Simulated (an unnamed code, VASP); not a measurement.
## One calculation of CoSi2, two programs

```
Si Co
1.0
     3.61747    0.00000    0.00000
    -1.80873    3.13282    0.00000
     0.00000    0.00000   27.52928
Si Co
4 2
Direct
  0.00000 0.00000 0.59620
  0.33333 0.66667 0.67442
  0.66667 0.33333 0.72653
  0.00000 0.00000 0.78841
  0.66667 0.33333 0.64191
  0.33333 0.66667 0.75989
```

Alike in both runs: task single point; functional PBE; dispersion D3(BJ); k mesh 12 × 12 × 1; occupations methfessel-paxton of order 1, width 0.1 eV; no spin polarisation.

|  | VASP | unnamed code |
| --- | --- | --- |
| version | VASP 6.6.1 | unnamed code |
| potentials or method | VASP PAW PBE potentials, release 64 (Si, Co) | scalar-relativistic, plane waves, PAW |
| plane-wave cutoff (eV) | 520 | 420 |
| valence electrons in the cell | 34 | 50 |

The unnamed code gave:

| Property | Result |
| --- | --- |
| gap on the k mesh at the Fermi level (eV) | none |
| rms of the force components (eV/Å) | 0.455 |

Q: What did VASP give for the same quantities?

A: gap on the k mesh at the Fermi level (eV): none; rms of the force components (eV/Å): 0.449.

A gap of «none» marks a metal or a gap that the smearing closes. VASP's potentials hold 34 valence electrons a cell and the unnamed code's 50, so a difference there can come from the potentials and not from the codes. The unnamed code's warnings: dispersion switch in reach, vacuum below fermi, xc potential rough in thin density.

How long it took:

- unnamed code: 9.1 s of wall time on 4 threads of an Intel Xeon 6975P-C (Granite Rapids), started by `dft run input.yaml --threads 4 --pin off --max-ram 12288MiB --backend cpu --events-out ev --progress --plain --runs-dir out`.

Each run was timed once on a shared host, so it is rough. A run may also have computed things that aren't shown. The unnamed code was a development build.
